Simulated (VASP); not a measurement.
# Cu (Fm-3m) in VASP: single point with LDA

Aim: the single point of Cu with LDA.

All numbers are computed with VASP 6.6.1; they aren't measurements. Logs are shortened: lines on timing, memory, paths and dates and some standing lists are left out, and cuts for length are marked.

**1. The cell of the first run**

Symmetry: Fm-3m, No. 225, cubic system. The conventional cell has a = 3.518 Å, b = 3.518 Å, c = 3.518 Å, α = 90.00°, β = 90.00°, γ = 90.00°. Cu (site symmetry m-3m) has 12 Cu at 2.49 Å within 3.3 Å.

**2. Single point, LDA**

Contents of INCAR:

```
  PREC = Accurate
  ENCUT = 600
  EDIFF = 1E-6
  ISMEAR = 0
  SIGMA = 0.1
  LREAL = F
  LASPH = T
  NELM = 120
  ALGO = Normal
  ISIF = 2
  LWAVE = F
  LCHARG = F
  GGA = CA
  NBANDS = 12
  GGA_COMPAT = F
```

Contents of KPOINTS:

```
Automatic mesh
0
Gamma
  20 20 20
```

Contents of POSCAR:

```
Cu
1.0
    0.0000000000      1.7589678676      1.7589678676
    1.7589678676      0.0000000000      1.7589678676
    1.7589678676      1.7589678676      0.0000000000
Cu
1
Direct
    0.0000000000      0.0000000000      0.0000000000
```

Potentials or basis: VASP PAW LDA potentials, release 64 (Cu).

Run with:

```sh
$ cat potpaw_LDA.64/Cu/POTCAR > POTCAR
$ mpirun -np 1 vasp_std > vasp.out
```

OUTCAR:

```text
PREC = Accurate
   ENCUT = 600
   EDIFF = 1E-6
   ISMEAR = 0
   LREAL = F
   LASPH = T
   NELM = 120
   ISIF = 2
   GGA = CA

 ion  position               nearest neighbor table
   1  0.000  0.000  0.000-

  LATTYP: Found a face centered cubic cell.
 ALAT       =     3.5179357352

  Lattice vectors:

 A1 = (   0.0000000000,   1.7589678676,   1.7589678676)
 A2 = (   1.7589678676,   0.0000000000,   1.7589678676)
 A3 = (   1.7589678676,   1.7589678676,   0.0000000000)

Analysis of symmetry for initial positions (statically):
=====================================================================
 Subroutine PRICEL returns:
 Original cell was already a primitive cell.

 Routine SETGRP: Setting up the symmetry group for a
 face centered cubic supercell.

 Subroutine GETGRP returns: Found 48 space group operations
 (whereof 48 operations were pure point group operations)
 out of a pool of 48 trial point group operations.

The static configuration has the point symmetry O_h .

Analysis of symmetry for dynamics (positions and initial velocities):
=====================================================================
 Subroutine PRICEL returns:
 Original cell was already a primitive cell.

 Routine SETGRP: Setting up the symmetry group for a
 face centered cubic supercell.

 Subroutine GETGRP returns: Found 48 space group operations
 (whereof 48 operations were pure point group operations)
 out of a pool of 48 trial point group operations.

The dynamic configuration has the point symmetry O_h .

 Subroutine INISYM returns: Found 48 space group operations
 (whereof 48 operations are pure point group operations),
 and found     1 'primitive' translations

----------------------------------------------------------------------------------------

                                     Primitive cell

  volume of cell :      10.8844

  direct lattice vectors                    reciprocal lattice vectors
     0.000000000  1.758967868  1.758967868    -0.284257609  0.284257609  0.284257609
     1.758967868  0.000000000  1.758967868     0.284257609 -0.284257609  0.284257609
     1.758967868  1.758967868  0.000000000     0.284257609  0.284257609 -0.284257609

  length of vectors
     2.487556214  2.487556214  2.487556214     0.492348621  0.492348621  0.492348621

  position of ions in fractional coordinates (direct lattice)
     0.000000000  0.000000000  0.000000000

  ion indices of the primitive-cell ions
   primitive index   ion index
                 1           1

----------------------------------------------------------------------------------------

 KPOINTS: Automatic mesh

Automatic generation of k-mesh.
 Grid dimensions read from file:
 generate k-points for:   20   20   20

 Generating k-lattice:

  Cartesian coordinates                     Fractional coordinates (reciprocal lattice)
    -0.014212880  0.014212880  0.014212880     0.050000000  0.000000000  0.000000000
     0.014212880 -0.014212880  0.014212880     0.000000000  0.050000000  0.000000000
     0.014212880  0.014212880 -0.014212880     0.000000000  0.000000000  0.050000000

  Length of vectors
     0.024617431  0.024617431  0.024617431

  Shift w.r.t. Gamma in fractional coordinates (k-lattice)
     0.000000000  0.000000000  0.000000000

 Subroutine IBZKPT returns following result:
 ===========================================

 Found    256 irreducible k-points:

 Following reciprocal coordinates:
            Coordinates               Weight
  0.000000  0.000000  0.000000      1.000000
  0.050000  0.000000  0.000000      8.000000
  0.100000  0.000000  0.000000      8.000000
  0.150000  0.000000  0.000000      8.000000
  0.200000  0.000000  0.000000      8.000000
  0.250000  0.000000  0.000000      8.000000
[... 16 lines left out ...]
 -0.400000  0.050000  0.000000     24.000000
 -0.350000  0.050000  0.000000     24.000000
 [... further k-points ...]
   k-points           NKPTS =    256   k-points in BZ     NKDIM =    256   number of bands    NBANDS=     12
   number of dos      NEDOS =    301   number of ions     NIONS =      1
   total plane-waves  NPLWV =   8000
   dimension x,y,z NGX =    20 NGY =   20 NGZ =   20
   dimension x,y,z NGXF=    40 NGYF=   40 NGZF=   40
   ions per type =               1
   NGX,Y,Z   is equivalent  to a cutoff of  13.37, 13.37, 13.37 a.u.
   NGXF,Y,Z  is equivalent  to a cutoff of  26.73, 26.73, 26.73 a.u.
 SYSTEM =  unknown system
   PREC   = accura    normal or accurate (medium, high low for compatibility)
   ISTART =      0    job   : 0-new  1-cont  2-samecut
   ICHARG =      2    charge: 1-file 2-atom 10-const
   ISPIN  =      1    spin polarized calculation?
   LNONCOLLINEAR =      F non collinear calculations
   LSORBIT =      F    spin-orbit coupling
   LASPH  =      T    aspherical Exc in radial PAW
   ENCUT  =  600.0 eV  44.10 Ry    6.64 a.u.   4.97  4.97  4.97*2*pi/ulx,y,z
   NELM   =    120;   NELMIN=  2; NELMDL= -5     # of ELM steps
   EDIFF  = 0.1E-05   stopping-criterion for ELM
   LREAL  =      F    real-space projection
[... 7 lines left out ...]
   TEBEG  =    0.0;   TEEND  =   0.0 temperature during run
   PSTRESS=    0.0 pullay stress
   NELECT =      11.0000    total number of electrons
   NUPDOWN=      -1.0000    fix difference up-down
   EMIN   =  10.00;   EMAX   =-10.00  energy-range for DOS
   EFERMI =   0.00;   METHOD = LEGACY
   ISMEAR =     0;   SIGMA  =   0.10  broadening in eV -4-tet -1-fermi 0-gaus
   EFERMI_NEDOS =   21; number of points for ismear=-14 and -15
   IALGO  =     38    algorithm
   IMIX   =      4    mixing-type and parameters
     AMIX     =   0.40;   BMIX     =  1.00
     AMIX_MAG =   1.60;   BMIX_MAG =  1.00
  volume/ion in A,a.u.               =      10.88        73.45
  Fermi-wavevector in a.u.,A,eV,Ry     =   1.642875  3.104583 36.722639  2.699038
  Thomas-Fermi vector in A             =   2.733104
   LORBIT       =      0    0 simple, 1 ext, 2 COOP (PROOUT), +10 PAW based schemes
   GGA     = CA    functional components
   LHFCALC =     F    Hartree Fock is set to
   AEXX    =    0.0000 exact exchange contribution
   IVDW    =     0    specifies the selected vdW correction
   LEPSILON=     F    determine dielectric tensor
   LRPA    =     F    only Hartree local field effects (RPA)
 non-spin polarized calculation
 Gauss-broadening in eV      SIGMA  =   0.10
  energy-cutoff  :      600.00
  volume of cell :       10.88
 maximum number of plane-waves:       380
   NGX =  9   NGY =  9   NGZ =  9

 number of electron      10.9999998 magnetization

 Free energy of the ion-electron system (eV)
  ---------------------------------------------------
  ext. energy  EPLUGINS =         0.00000000
  ---------------------------------------------------
  free energy    TOTEN  =        -4.70904734 eV

  energy without entropy =       -4.70779779  energy(sigma->0) =       -4.70842257

 E-fermi :   8.3825     XC(G=0): -13.5866

 val. band max:        8.3262960026   @ k =   0.4500   0.3000   0.0000
 cond. band min:       8.3932711778   @ k =   0.5000   0.2500   0.1000
 fundamental gap:      0.0669751752
 Fermi energy:         8.3824894554

 k-point     1 :       0.0000    0.0000    0.0000
  band No.  band energies     occupation
      1      -1.5799      2.00000
      2       5.0722      2.00000
      3       5.0722      2.00000
      4       5.0722      2.00000
      5       6.0229      2.00000
      6       6.0229      2.00000
      7      31.7310      0.00000
      8      34.8549      0.00000
      9      34.8549      0.00000
     10      34.8549      0.00000
     11      37.4738      0.00000
     12      37.4738      0.00000

 k-point     2 :       0.0500    0.0000    0.0000
  band No.  band energies     occupation
      1      -1.4832      2.00000
      2       5.0498      2.00000
      3       5.0921      2.00000
      4       5.0921      2.00000
      5       6.0148      2.00000
      6       6.0148      2.00000
      7      31.2995      0.00000
      8      33.5296      0.00000
      9      34.5506      0.00000
     10      34.5506      0.00000
     11      37.9070      0.00000
     12      37.9070      0.00000

 k-point     3 :       0.1000    0.0000    0.0000
  band No.  band energies     occupation
      1      -1.1958      2.00000
      2       4.9877      2.00000
      3       5.1453      2.00000
      4       5.1453      2.00000
      5       5.9963      2.00000
      6       5.9963      2.00000
      7      29.3953      0.00000
      8      32.6808      0.00000
      9      33.9547      0.00000
     10      33.9547      0.00000
     11      38.8481      0.00000
     12      38.8481      0.00000
[... 286 lines left out ...]
 k-point    23 :      -0.4000    0.0500    0.0000
  band No.  band energies     occupation
      1       2.7070      2.00000
      2       5.0485      2.00000
      3       5.1016      2.00000
      4       5.8663      2.00000
      5       6.5247      2.00000
      6       7.0155      2.00000
      7      14.2609      0.00000
      8      29.1570      0.00000
      9      31.1227      0.00000
     10      32.0216      0.00000
     11      35.0008      0.00000
     12      36.4419      0.00000

 k-point    24 :      -0.3500    0.0500    0.0000
  band No.  band energies     occupation
      1       2.3702      2.00000
      2       5.1058      2.00000
      3       5.1516      2.00000
      4       5.2914      2.00000
      5       6.3768      2.00000
      6       6.6933      2.00000
      7      16.1737      0.00000
      8      29.1248      0.00000
      9      31.5143      0.00000
     10      32.7977      0.00000
     11      35.0703      0.00000
     12      36.9183      0.00000

 [... further k-points ...]

------------------------ aborting loop because EDIFF is reached ----------------------------------------

  FORCE on cell =-STRESS in cart. coord.  units (eV):
  Direction    XX          YY          ZZ          XY          YZ          ZX
  --------------------------------------------------------------------------------------
  -------------------------------------------------------------------------------------
  Total        0.0668359      0.0668359      0.0668359     -0.0000000      0.0000000     -0.0000000
  in kB        9.8382279      9.8382279      9.8382279     -0.0000000      0.0000000     -0.0000000
  external PRESSURE =       9.8382279 kB  Pullay stress =       0.0000000 kB

 VOLUME and BASIS-vectors are now :
 -----------------------------------------------------------------------------
  energy-cutoff  :      600.00
  volume of cell :       10.88
      direct lattice vectors                 reciprocal lattice vectors
     0.000000000  1.758967868  1.758967868    -0.284257609  0.284257609  0.284257609
     1.758967868  0.000000000  1.758967868     0.284257609 -0.284257609  0.284257609
     1.758967868  1.758967868  0.000000000     0.284257609  0.284257609 -0.284257609

 POSITION                                       TOTAL-FORCE (eV/Angst)
 -----------------------------------------------------------------------------------
      0.00000      0.00000      0.00000        -0.000000      0.000000     -0.000000
 -----------------------------------------------------------------------------------
    total drift:                                0.000000      0.000000      0.000000

  FREE ENERGIE OF THE ION-ELECTRON SYSTEM (eV)
  ---------------------------------------------------
  free  energy   TOTEN  =        -4.7090473440 eV

  energy  without entropy=       -4.7077977878  energy(sigma->0) =       -4.70842257
```

Wall time 26 s (1 thread of Intel Xeon (Emerald Rapids), shared host); peak memory 0.15 GiB.

What came out:

```yaml
Free_energy: -4.7090 eV
Pressure: 1.0 GPa
Band_gap_on_the_k_mesh: zero (an odd number of electrons rules out a gap without spin polarisation)
```

The gap in the log of VASP goes by the Fermi energy; the results here count the filled bands.